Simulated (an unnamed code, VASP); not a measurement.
# TiS2: VASP beside the unnamed code

```xyz
3
Lattice="3.4145 0.0000 0.0000 -1.7072 2.9570 0.0000 0.0000 0.0000 29.5200" Properties=species:S:1:pos:R:3 pbc="T T T"
S     0.0000    1.9713    7.0106
S     1.7072    0.9857    9.8494
Ti    0.0000    0.0000    8.4300
```

Alike in both runs: functional PBE; k mesh 12 × 12 × 1; occupations gaussian, width 0.08 eV; no spin polarisation.

The unnamed code relaxed the structure, and its values are those at the end. VASP's run is a single point on that final structure, the one shown.

```csv
,VASP,unnamed code
version,VASP 6.6.1,unnamed code
potentials or method,"VASP PAW PBE potentials, release 64 (S, Ti_sv)","scalar-relativistic, plane waves, PAW"
plane-wave cutoff (eV),400,420
valence electrons in the cell,24,24
```

VASP gave:

| Property | Result |
| --- | --- |
| gap on the k mesh at the Fermi level (eV) | 0.05 |
| least direct gap on the mesh (eV) | 0.43 |
| rms of the force components (eV/Å) | 0.008 |

**Question.** Which values does the unnamed code return?

**Answer.** gap on the k mesh at the Fermi level (eV): 0.06; least direct gap on the mesh (eV): 0.43; rms of the force components (eV/Å): 0.000.

The unnamed code's warnings: slab cell height set, structure snapped to symmetry.

Time and hardware:

- unnamed code: 11 s of wall time on 2 threads of an Intel Xeon 6975P-C (Granite Rapids), started by `dft run input.yaml --threads 2 --pin off --max-ram 5120MiB --backend cpu --events-out ev --progress --plain --runs-dir out`.

Each run was timed once on a shared host, so it is rough. The unnamed code's time covers its whole relaxation, of 5 steps. The unnamed code was a development build.
